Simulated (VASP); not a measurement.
Set up this calculation in VASP 6.6.1, as the native input.

| Property | Result |
| --- | --- |
| Task | single point |
| Functional | r2SCAN |
| Potentials or basis | VASP PAW PBE potentials, release 64 (Ca_sv, Al, Pd) |
| Cutoff | 550 eV |
| k mesh | 6 × 6 × 6 |
| Occupations | methfessel-paxton, width 0.0383 eV |
| Spin | no spin polarisation |
| Dipole correction | no |
| Further INCAR settings | ALGO = Normal; EDIFF = 1e-06; NBANDS = 30 |

Crystal: CaAlPd3.

```
Ca Al Pd
1.0
     4.01657    0.00000    0.00000
     0.00000    4.01657    0.00000
     0.00000    0.00000    4.01657
Ca Al Pd
1 1 3
Direct
  0.00000 0.00000 0.00000
  0.50000 0.50000 0.50000
  0.00000 0.50000 0.50000
  0.50000 0.00000 0.50000
  0.50000 0.50000 0.00000
```

These files were run (other wordings do the same):

POSCAR

```
CaAlPd3
1.0
    4.0165720000      0.0000000000      0.0000000000
    0.0000000000      4.0165720000      0.0000000000
    0.0000000000      0.0000000000      4.0165720000
Ca Al Pd
1 1 3
Direct
    0.0000000000      0.0000000000      0.0000000000
    0.5000000000      0.5000000000      0.5000000000
    0.0000000000      0.5000000000      0.5000000000
    0.5000000000      0.0000000000      0.5000000000
    0.5000000000      0.5000000000      0.0000000000
```

INCAR.step1

```
SYSTEM = CaAlPd3
PREC = Accurate ; ENCUT = 550
ISMEAR = 1 ; SIGMA = 0.0383
LREAL = .FALSE. ; LASPH = .TRUE.
NELM = 120 ; NBANDS = 30
GGA = PE ; ALGO = Normal
EDIFF = 1E-5 ; LWAVE = .TRUE.
LCHARG = .FALSE. ; GGA_COMPAT = .FALSE.
```

INCAR.step2

```
SYSTEM = CaAlPd3
PREC = Accurate ; ENCUT = 550
EDIFF = 1E-6 ; ISMEAR = 1
SIGMA = 0.0383 ; LREAL = .FALSE.
LASPH = .TRUE. ; NELM = 120
ALGO = Normal ; ISIF = 2
LWAVE = .FALSE. ; LCHARG = .TRUE.
METAGGA = R2SCAN ; LMIXTAU = .TRUE.
LELF = .TRUE. ; LVHAR = .TRUE.
NBANDS = 30 ; ISTART = 1
GGA_COMPAT = .FALSE.
```

KPOINTS

```
regular mesh
0
G
  6 6 6
  0 0 0
```

Potentials or basis: VASP PAW PBE potentials, release 64 (Ca_sv, Al, Pd).

Launch:

```sh
$ cat potpaw_PBE.64/Ca_sv/POTCAR potpaw_PBE.64/Al/POTCAR potpaw_PBE.64/Pd/POTCAR > POTCAR
$ cp INCAR.step1 INCAR
$ mpirun -np 1 vasp_std > vasp.out
$ cp INCAR.step2 INCAR
$ mpirun -np 1 vasp_std > vasp.out
```

It gave:

```yaml
Pressure: 95.5 GPa
Band_gap_on_the_k_mesh: zero (an odd number of electrons rules out a gap without spin polarisation)
```

Caveat: the cell stands under pressure; the PAW data sets were made with another functional, which shifts forces and pressure a little.

Wall time 2.3 min on 1 thread of Intel Xeon 8481C, with other jobs on the host, peak memory 0.21 GiB.
